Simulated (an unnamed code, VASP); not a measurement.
Two plane-wave programs on MgGeSb2

The input POSCAR:

```
MgGeSb2
1.0
    4.3423845472      0.0000000000      0.0000000000
    0.0000000000      4.3423845472      0.0000000000
    0.0000000000      0.0000000000     12.7399565329
Mg Sb Ge
2 4 2
Direct
    0.5000000000      0.0000000000      0.8713098534
    0.0000000000      0.5000000000      0.1286901466
    0.5000000000      0.5000000000      0.0000000000
    0.0000000000      0.0000000000      0.2637512166
    0.5000000000      0.5000000000      0.5000000000
    0.0000000000      0.0000000000      0.7362487834
    0.5000000000      0.0000000000      0.3801310925
    0.0000000000      0.5000000000      0.6198689075
```

INCAR.step1

```
SYSTEM = MgGeSb2
  PREC = Accurate
  ENCUT = 520
  ISMEAR = -1
  SIGMA = 0.02
  LREAL = .False.
  LASPH = .True.
  NELM = 60
  NBANDS = 36
  GGA = PE
  ALGO = Normal
  EDIFF = 1E-4
  LWAVE = .True.
  LCHARG = .False.
```

Contents of INCAR.step2:

```
SYSTEM = MgGeSb2
  PREC = Accurate
  ENCUT = 520
  EDIFF = 1E-7
  ISMEAR = -1
  SIGMA = 0.02
  LREAL = .False.
  LASPH = .True.
  NELM = 60
  ALGO = Normal
  ISIF = 2
  LWAVE = .False.
  LCHARG = .False.
  METAGGA = R2SCAN
  LMIXTAU = .True.
  NBANDS = 36
  ISTART = 1
```

File KPOINTS:

```
regular mesh
0
Gamma
  6 6 2
  0 0 0
```

Input for the unnamed code:

```yaml
crystal:
  lattice:
    - [4.3423845472, 0.0, 0.0]
    - [0.0, 4.3423845472, 0.0]
    - [0.0, 0.0, 12.7399565329]
  atoms:
    - { symbol: Mg, position: [0.5, 0.0, 0.8713098534] }
    - { symbol: Sb, position: [0.5, 0.5, 0.0] }
    - { symbol: Mg, position: [0.0, 0.5, 0.1286901466] }
    - { symbol: Sb, position: [0.0, 0.0, 0.2637512166] }
    - { symbol: Ge, position: [0.5, 0.0, 0.3801310925] }
    - { symbol: Sb, position: [0.5, 0.5, 0.5] }
    - { symbol: Ge, position: [0.0, 0.5, 0.6198689075] }
    - { symbol: Sb, position: [0.0, 0.0, 0.7362487834] }
kpoints:
  mp_grid: { grid: [6, 6, 2] }
hamiltonian:
  xc: r2scan
scf:
  occupations: { method: fermi_dirac, width: 0.02 }
  n_extra_bands: 6
output:
  forces: true
  stress: true
  eigenvalues: true
```

Alike in both runs: task single point; functional r2SCAN; k mesh 6 × 6 × 2; occupations fermi-dirac, width 0.02 eV; no spin polarisation.

```csv
,VASP,unnamed code
version,VASP 6.6.1,unnamed code
potentials or method,"VASP PAW PBE potentials, release 64 (Mg, Sb, Ge_d)","plane waves, PAW"
plane-wave cutoff (eV),520,500
valence electrons in the cell,52,108
```

```csv
,VASP,unnamed code,unnamed code less VASP
pressure (GPa),3.0,2.9,-0.07
rms of the force components (eV/Å),0.040,0.029,-0.0105
```

VASP's potentials were made for PBE, not for r2SCAN. With one functional, cell and mesh, what is left measures potentials, basis and numerics. VASP's potentials hold 52 valence electrons a cell and the unnamed code's 108, so a difference there can come from the potentials and not from the codes.

Spin-orbit coupling is off throughout.

Time and hardware:

|  | unnamed code | VASP |
| --- | --- | --- |
| wall time | 22 s | not given |
| run on | 2 threads | 1 core |
| processor | Arm Neoverse V2 | AMD EPYC 9R45 (Zen 5) |
| launch command | `dft run input.yaml --threads 2 --pin off --max-ram 3686MiB --backend cpu --events-out ev --progress --plain --runs-dir out` | `mpirun -np 1 vasp_std > vasp.out` |

Each time is that of a single run on a host shared with other jobs, which can slow it. A run may also have computed things that aren't shown. The unnamed code was a development build.
